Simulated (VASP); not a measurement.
Here is a VASP 6.6.1 calculation.

The input INCAR:

```
ALGO = Normal
EDIFF = 1E-6
ENCUT = 520
GGA = PS
ISIF = 2
ISMEAR = -1
LASPH = True
LCHARG = True
LELF = True
LREAL = Auto
LVHAR = True
LWAVE = False
NBANDS = 61
NELM = 80
PREC = Accurate
SIGMA = 0.05
```

The input KPOINTS:

```
k-points
0
Gamma
  1 1 1
```

The input POSCAR:

```
HN2Cl
1.0
    8.4319830000      0.0000000000      0.0000000000
    0.0000000000      8.4319830000      0.0000000000
    0.0000000000      0.0000000000      8.4319830000
N Cl H
10 5 5
Direct
    0.1490515339      0.7842994940      0.5141257994
    0.1281430477      0.6582674562      0.4807884456
    0.7999185957      0.2071517459      0.5447947416
    0.7998830168      0.3042344843      0.6382603001
    0.3371804711      0.1121444386      0.4532148606
    0.2224862171      0.1549576179      0.4886750839
    0.4138884056      0.4155131717      0.7238747991
    0.3450433901      0.4814763028      0.8084456527
    0.9840982839      0.5712179448      0.9187399927
    1.0375258110      0.5457079313      1.0422459343
    0.5460874387      0.3828755347      0.2185251085
    0.0648008897      0.1339542549     -0.0085270570
    0.7263178780      0.7490646032      0.3607810879
    0.4713719181      0.7672928183     -0.0590726997
    0.8271245329      0.8386876492      0.7045673598
    0.6240287724      0.4139951421      0.0941296964
    0.1371326294      0.0018382390      0.0422794970
    0.7148022001      0.7343586912      0.2051593320
    0.5334332387      0.7767449247      0.0751187473
    0.9268401039      0.9310858430      0.6379875291
```

Potentials or basis: VASP PAW PBE potentials, release 64 (N, Cl, H).

Command:

```sh
$ cat potpaw_PBE.64/N/POTCAR potpaw_PBE.64/Cl/POTCAR potpaw_PBE.64/H/POTCAR > POTCAR
$ mpirun -np 1 vasp_gam > vasp.out
```

Question: Estimate the largest force.

Answer: 6.621 eV/Å.

Question: Estimate the pressure.

Answer: 0.6 GPa.

Stress tensor (GPa, compression positive):
```
 2.08 -0.64 -1.75
-0.64  0.17  0.77
-1.75  0.77 -0.49
```

Caveat: the k points lie up to 0.75 Å⁻¹ apart; the standard files for N, O and F lose accuracy on very short bonds; the atoms stand as in a frame of molecular dynamics; the PAW data sets were made with another functional, which shifts forces and pressure a little.

Time and hardware: the PBEsol single point behind this (20 atoms in its input) took 59 s of wall time on one MPI rank of Intel Xeon 6975P-C (Granite Rapids). The host was shared with other jobs.
